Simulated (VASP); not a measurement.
Runs of VASP 6.6.1 on NiSb. The structure is that of space group P6_3/mmc (No. 194), or close to it. The cells are those of the table. 

```csv
level,cell,gap on the mesh (eV),pressure (GPa),moment (μB)
RPBE,"a = 4.009, b = 4.009, c = 5.209 Å, angles 90.0, 90.0, 120.0°, 4 atoms",none,-0.2,0.00
revPBE,"a = 3.999, b = 3.999, c = 5.197 Å, angles 90.0, 90.0, 120.0°, 4 atoms",none,-0.2,0.00
revPBE,"a = 4.026, b = 4.026, c = 5.231 Å, angles 90.0, 90.0, 120.0°, 4 atoms",none,-2.1,0.00
RPBE,"a = 3.982, b = 3.982, c = 5.174 Å, angles 90.0, 90.0, 120.0°, 4 atoms",none,(a),0.00
```

Alike in all rows: task single point; potentials or basis VASP PAW PBE potentials, release 64 (Ni, Sb); spin collinear; k mesh 8 × 8 × 6; cutoff (eV) 520; smearing gaussian 0.05 eV.

**Question.** Fill in the values left out.

**Answer.** (a) 2.0.

Caveats: the PAW data sets were made with another functional, which shifts forces and pressure a little; spin-orbit coupling is left out, which moves the levels of the heavy elements.

A k mesh can miss the band edges, and the runs leave out spin-orbit coupling on Sb.

A gap of «none» marks levels without a gap at the run's occupations.

Wall-clock times with 4 atoms in the input: RPBE single point (2 runs), 2.9 to 3 min each; revPBE single point (2 runs), 2.9 to 3.2 min each. They ran on one MPI rank of Intel Xeon Platinum 8259CL (Skylake/Cascade Lake). Launch command: `mpirun -np 1 vasp_std > vasp.out`. This isn't a like-for-like benchmark. The hosts were shared with other jobs, which can slow a run.
